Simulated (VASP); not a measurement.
Input of a VASP 6.6.1 run:

File INCAR:

```
ALGO = Normal
DIPOL = 0.5 0.5 0.500
EDIFF = 1E-6
ENCUT = 520
GGA_COMPAT = F
IDIPOL = 3
ISIF = 2
ISMEAR = 0
LASPH = T
LCHARG = T
LDIPOL = T
LELF = T
LREAL = F
LVACPOTAV = T
LVHAR = T
LWAVE = F
NBANDS = 16
NELM = 120
NELMDL = -8
PREC = Accurate
SIGMA = 0.02
```

File KPOINTS:

```
k-points
0
Gamma
  12 12 1
```

Contents of POSCAR:

```
GaN
1.0
    3.1539085161      0.0000000000      0.0000000000
   -1.5769542580      2.7313648962      0.0000000000
    0.0000000000      0.0000000000     28.0000000000
Ga N
1 1
Direct
    0.3333333333      0.6666666667      0.5000000000
    0.6666666667      0.3333333333      0.5000000000
```

Potentials or basis: VASP PAW LDA potentials, release 64 (Ga_d, N).

Run with:

```sh
$ cat potpaw_LDA.64/Ga_d/POTCAR potpaw_LDA.64/N/POTCAR > POTCAR
$ mpirun -np 1 vasp_std > vasp.out
```

(1) Predict the band gap on the k mesh.

Results:

(1) 2.47 eV (least direct gap 2.68 eV).

The LDA single point behind this (2 atoms in its input) took 2.5 min of wall time on one MPI rank of Intel Xeon (Emerald Rapids). The host was shared, so the time is rough.
